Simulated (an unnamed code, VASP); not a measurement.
**Two plane-wave programs on HfO2**

```xyz
6
Lattice="-2.0156 2.0156 5.3802 2.0156 -2.0156 5.3802 2.0156 2.0156 -5.3802" Properties=species:S:1:pos:R:3 pbc="T T T"
Hf    0.0000    0.0000    0.0000
Hf    0.0000    2.0156    2.6901
O     0.0000    0.0000    8.5956
O     0.0000    0.0000    2.1648
O     0.0000    2.0156    4.8549
O     0.0000    2.0156    0.5253
```

Alike in both runs: task relaxation of cell and atoms; functional PBE; k mesh 8 × 8 × 8; occupations gaussian, width 0.02 eV; no spin polarisation.

|  | VASP | unnamed code |
| --- | --- | --- |
| version | VASP 6.6.1 | unnamed code |
| potentials or method | VASP PAW PBE potentials, release 64 (Hf_pv, O), cutoff 600 eV | scalar-relativistic, plane waves, PAW |
| valence electrons in the cell | 44 | 76 |

|  | VASP | unnamed code | unnamed code less VASP |
| --- | --- | --- | --- |
| gap on the k mesh at the Fermi level, each at its own relaxed structure (eV) | 4.44 | 4.43 | -0.016 |
| relaxed volume (Å³/atom) | 14.13 | 14.33 | +0.199 |
| relaxed length of the cell vector where the two differ most in proportion (Å) | 5.997 | 6.035 | +0.0380 |

VASP's potentials hold 44 valence electrons a cell and the unnamed code's 76, so a difference there can come from the potentials and not from the codes.

Neither program's run includes spin-orbit coupling.

Cost of the runs:

|  | VASP | unnamed code |
| --- | --- | --- |
| wall time | not given | 122 s |
| run on | 1 core | 1 thread |
| processor | Intel Xeon Platinum 8375C (Ice Lake) | Intel Xeon Platinum 8259CL (Skylake/Cascade Lake) |
| launch command | `mpirun -np 1 vasp_std > vasp.out` | `dft run input.yaml --threads 1 --pin off --max-ram 2560MiB --backend cpu --events-out ev --progress --plain --runs-dir out` |

Each run was timed once on a host shared with other jobs, which can slow it. The unnamed code's time covers its whole relaxation, of 8 steps. The unnamed code was a development build.
